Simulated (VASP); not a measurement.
# Al (Fd-3m) in VASP: further runs, part 2 of 2

VASP 6.6.1.

### Step 4. Electric field gradients, PBE (volume scaled by 1.02)

Input file INCAR:

```
  PREC = Accurate
  ENCUT = 520
  EDIFF = 1E-8
  ISMEAR = -1
  SIGMA = 0.08
  LREAL = False
  LASPH = True
  NELM = 80
  ALGO = Normal
  ISIF = 2
  LWAVE = False
  LCHARG = False
  GGA = PE
  LEFG = True
  NBANDS = 10
```

Input file KPOINTS:

```
Automatic mesh
0
Gamma
  9 9 9
```

Input file POSCAR:

```
Al
1.0
    0.0000000000      3.0433706869      3.0433706869
    3.0433706869      0.0000000000      3.0433706869
    3.0433706869      3.0433706869      0.0000000000
Al
2
Direct
    0.0000000000      0.0000000000      0.0000000000
    0.2500000000      0.2500000000      0.2500000000
```

Potentials or basis: VASP PAW PBE potentials, release 64 (Al).

On the command line:

```bash
$ cat potpaw_PBE.64/Al/POTCAR > POTCAR
$ mpirun -np 1 vasp_std > vasp.out
```

OUTCAR:

```text
PREC = Accurate
   ENCUT = 520
   EDIFF = 1E-8
   ISMEAR = -1
   LREAL = False
   LASPH = True
   NELM = 80
   ISIF = 2
   GGA = PE

 ion  position               nearest neighbor table
   1  0.000  0.000  0.000-   2 2.64   2 2.64   2 2.64   2 2.64
   2  0.250  0.250  0.250-   1 2.64   1 2.64   1 2.64   1 2.64

  LATTYP: Found a face centered cubic cell.
 ALAT       =     6.0867413738

  Lattice vectors:

 A1 = (   0.0000000000,   3.0433706869,   3.0433706869)
 A2 = (   3.0433706869,   0.0000000000,   3.0433706869)
 A3 = (   3.0433706869,   3.0433706869,   0.0000000000)

Analysis of symmetry for initial positions (statically):
=====================================================================
 Subroutine PRICEL returns:
 Original cell was already a primitive cell.

 Routine SETGRP: Setting up the symmetry group for a
 face centered cubic supercell.

 Subroutine GETGRP returns: Found 48 space group operations
[... 500 lines left out ...]
  volume of cell :       56.38
      direct lattice vectors                 reciprocal lattice vectors
     0.000000000  3.043370687  3.043370687    -0.164291521  0.164291521  0.164291521
     3.043370687  0.000000000  3.043370687     0.164291521 -0.164291521  0.164291521
     3.043370687  3.043370687  0.000000000     0.164291521  0.164291521 -0.164291521

 POSITION                                       TOTAL-FORCE (eV/Angst)
 -----------------------------------------------------------------------------------
      0.00000      0.00000      0.00000        -0.000000     -0.000000     -0.000000
      1.52169      1.52169      1.52169         0.000000      0.000000      0.000000
 -----------------------------------------------------------------------------------
    total drift:                               -0.000000     -0.000000      0.000000

  FREE ENERGIE OF THE ION-ELECTRON SYSTEM (eV)
  ---------------------------------------------------
  free  energy   TOTEN  =        -6.0142256813 eV

  energy  without entropy=       -5.9803786659  energy(sigma->0) =       -5.99730217

 Electric field gradients (V/A^2)
---------------------------------------------------------------------
 ion       V_xx      V_yy      V_zz      V_xy      V_xz      V_yz
---------------------------------------------------------------------
   1      -0.000     0.000     0.000     0.000     0.000     0.000
   2      -0.000     0.000     0.000     0.000     0.000     0.000
---------------------------------------------------------------------

 Electric field gradients after diagonalization (V/A^2)
 (convention: |V_zz| > |V_xx| > |V_yy|)
----------------------------------------------------------------------
 ion       V_xx      V_yy      V_zz     asymmetry (V_yy - V_xx)/ V_zz
----------------------------------------------------------------------
   1      -0.000    -0.000     0.000       0.000
   2      -0.000    -0.000     0.000       0.000
----------------------------------------------------------------------

           NMR quadrupolar parameters

 Cq : quadrupolar parameter    Cq=e*Q*V_zz/h
 eta: asymmetry parameters     (V_yy - V_xx)/ V_zz
 Q  : nuclear electric quadrupole moment in mb (millibarn)
----------------------------------------------------------------------
 ion       Cq(MHz)       eta       Q (mb)
----------------------------------------------------------------------
   1       0.000       0.000       1.000
   2       0.000       0.000       1.000
----------------------------------------------------------------------
```

OSZICAR:

```text
N       E                     dE             d eps       ncg     rms          rms(c)
DAV:   1     0.104732829102E+01    0.10473E+01   -0.19581E+03   700   0.415E+02
DAV:   2    -0.584413773291E+01   -0.68915E+01   -0.66974E+01   944   0.501E+01
DAV:   3    -0.600226315390E+01   -0.15813E+00   -0.15741E+00   874   0.643E+00
DAV:   4    -0.600394516667E+01   -0.16820E-02   -0.16815E-02   866   0.774E-01
DAV:   5    -0.600397962783E+01   -0.34461E-04   -0.34460E-04   830   0.104E-01    0.150E+00
DAV:   6    -0.601065994946E+01   -0.66803E-02   -0.17922E-03   850   0.234E-01    0.940E-01
DAV:   7    -0.601412276397E+01   -0.34628E-02   -0.49967E-03   784   0.396E-01    0.890E-02
DAV:   8    -0.601420544573E+01   -0.82682E-04   -0.19292E-04   792   0.633E-02    0.419E-02
DAV:   9    -0.601422509721E+01   -0.19651E-04   -0.32635E-05   780   0.292E-02    0.734E-03
DAV:  10    -0.601422541361E+01   -0.31640E-06   -0.10759E-06   826   0.665E-03    0.585E-03
DAV:  11    -0.601422573961E+01   -0.32600E-06   -0.41027E-07   760   0.324E-03    0.879E-04
DAV:  12    -0.601422569060E+01    0.49003E-07   -0.89914E-09   824   0.470E-04    0.200E-04
DAV:  13    -0.601422567932E+01    0.11284E-07   -0.64047E-10   390   0.160E-04    0.545E-05
DAV:  14    -0.601422568126E+01   -0.19351E-08   -0.62920E-11   380   0.533E-05
   1 F= -.60142257E+01 E0= -.59973022E+01  d E =-.338470E-01
```

stdout:

```text
POSCAR found type information on POSCAR Al
 POSCAR found :  1 types and       2 ions
 scaLAPACK will be used
 LDA part: xc-table for (Slater+PW92), standard interpolation
 POSCAR, INCAR and KPOINTS ok, starting setup
 FFT: planning ... GRIDC
 FFT: planning ... GRID_SOFT
 FFT: planning ... GRID
 WAVECAR not read
 entering main loop
ion   1

ion   2
```

It took 30 s on 1 thread of AMD EPYC 7R13, shared host; peak memory 0.14 GiB.

Results:

- Free energy: -6.0142 eV
- Pressure: -0.7 GPa
- Band gap on the k mesh: zero (band 3 reaches 4.72 eV, above the bottom of band 4 at 1.70 eV)

Caveat: without QUAD_EFG the Cq values of the log hold for a quadrupole moment of 1 mb, not for the nuclei.

### Step 5. Electric field gradients, PBE (volume scaled by 1.04)

Input file INCAR:

```
SYSTEM = Al
PREC = Accurate
ENCUT = 520
EDIFF = 1E-8
ISMEAR = -1
SIGMA = 0.08
LREAL = .False.
LASPH = .True.
NELM = 100
ALGO = Normal
ISIF = 2
LWAVE = .False.
LCHARG = .False.
GGA = PE
LEFG = .True.
NBANDS = 10
```

Input file KPOINTS:

```
Automatic mesh
0
Gamma
  9 9 9
  0 0 0
```

Input file POSCAR:

```
Al
1.0
    0.0000000000      3.0631333879      3.0631333879
    3.0631333879      0.0000000000      3.0631333879
    3.0631333879      3.0631333879      0.0000000000
Al
2
Direct
    0.0000000000      0.0000000000      0.0000000000
    0.2500000000      0.2500000000      0.2500000000
```

Potentials or basis: VASP PAW PBE potentials, release 64 (Al).

On the command line:

```bash
$ cat potpaw_PBE.64/Al/POTCAR > POTCAR
$ mpirun -np 1 vasp_std > vasp.out
```

OUTCAR:

```text
SYSTEM = Al
   PREC = Accurate
   ENCUT = 520
   EDIFF = 1E-8
   ISMEAR = -1
   LREAL = .False.
   LASPH = .True.
   NELM = 100
   ISIF = 2
   GGA = PE

 ion  position               nearest neighbor table
   1  0.000  0.000  0.000-   2 2.65   2 2.65   2 2.65   2 2.65
   2  0.250  0.250  0.250-   1 2.65   1 2.65   1 2.65   1 2.65

  LATTYP: Found a face centered cubic cell.
 ALAT       =     6.1262667758

  Lattice vectors:

 A1 = (   0.0000000000,   3.0631333879,   3.0631333879)
 A2 = (   3.0631333879,   0.0000000000,   3.0631333879)
 A3 = (   3.0631333879,   3.0631333879,   0.0000000000)

Analysis of symmetry for initial positions (statically):
=====================================================================
 Subroutine PRICEL returns:
 Original cell was already a primitive cell.

 Routine SETGRP: Setting up the symmetry group for a
 face centered cubic supercell.

 Subroutine GETGRP returns: Found 48 space group operations
[... 500 lines left out ...]
  volume of cell :       57.48
      direct lattice vectors                 reciprocal lattice vectors
     0.000000000  3.063133388  3.063133388    -0.163231546  0.163231546  0.163231546
     3.063133388  0.000000000  3.063133388     0.163231546 -0.163231546  0.163231546
     3.063133388  3.063133388  0.000000000     0.163231546  0.163231546 -0.163231546

 POSITION                                       TOTAL-FORCE (eV/Angst)
 -----------------------------------------------------------------------------------
      0.00000      0.00000      0.00000        -0.000000     -0.000000     -0.000000
      1.53157      1.53157      1.53157         0.000000      0.000000      0.000000
 -----------------------------------------------------------------------------------
    total drift:                               -0.000000     -0.000000      0.000000

  FREE ENERGIE OF THE ION-ELECTRON SYSTEM (eV)
  ---------------------------------------------------
  free  energy   TOTEN  =        -6.0069387789 eV

  energy  without entropy=       -5.9720668311  energy(sigma->0) =       -5.98950280

 Electric field gradients (V/A^2)
---------------------------------------------------------------------
 ion       V_xx      V_yy      V_zz      V_xy      V_xz      V_yz
---------------------------------------------------------------------
   1      -0.000     0.000    -0.000     0.000     0.000     0.000
   2      -0.000     0.000    -0.000     0.000     0.000     0.000
---------------------------------------------------------------------

 Electric field gradients after diagonalization (V/A^2)
 (convention: |V_zz| > |V_xx| > |V_yy|)
----------------------------------------------------------------------
 ion       V_xx      V_yy      V_zz     asymmetry (V_yy - V_xx)/ V_zz
----------------------------------------------------------------------
   1      -0.000    -0.000     0.000       0.000
   2      -0.000    -0.000     0.000       0.000
----------------------------------------------------------------------

           NMR quadrupolar parameters

 Cq : quadrupolar parameter    Cq=e*Q*V_zz/h
 eta: asymmetry parameters     (V_yy - V_xx)/ V_zz
 Q  : nuclear electric quadrupole moment in mb (millibarn)
----------------------------------------------------------------------
 ion       Cq(MHz)       eta       Q (mb)
----------------------------------------------------------------------
   1       0.000       0.000       1.000
   2       0.000       0.000       1.000
----------------------------------------------------------------------
```

It took 31 s on 1 thread of AMD EPYC 7R13, shared host; peak memory 0.14 GiB.

Results:

```
Free energy            : -6.0069 eV
Pressure               : -1.4 GPa
Band gap on the k mesh : zero (band 3 reaches 4.57 eV, above the bottom of band 4 at 1.61 eV)
```

Levels at points of the mesh, in eV from the Fermi level:
| k point | band 1 | band 2 | band 3 | band 4 | band 5 | band 6 |
| --- | --- | --- | --- | --- | --- | --- |
| (0.00, 0.00, 0.00) | -7.70 | 2.02 | 2.02 | 2.02 | 3.86 | 3.86 |

Caveat: without QUAD_EFG the Cq values of the log hold for a quadrupole moment of 1 mb, not for the nuclei.

### Step 6. Summary

| cell | gap on the mesh (eV) | pressure (GPa) |
| --- | --- | --- |
| a = 4.218 Å, angles 60.0°, 2 atoms | none | 1.6 |
| a = 4.276 Å, angles 60.0°, 2 atoms | none | 0.0 |
| a = 4.304 Å, angles 60.0°, 2 atoms | none | -0.7 |
| a = 4.332 Å, angles 60.0°, 2 atoms | none | -1.4 |

Alike in all rows: task electric field gradients; level PBE; potentials or basis VASP PAW PBE potentials, release 64 (Al); no spin polarisation; k mesh 9 × 9 × 9; cutoff (eV) 520; smearing fermi-dirac 0.08 eV.

Total energies depend on the potentials used, so only differences within one code and one set of settings carry meaning.
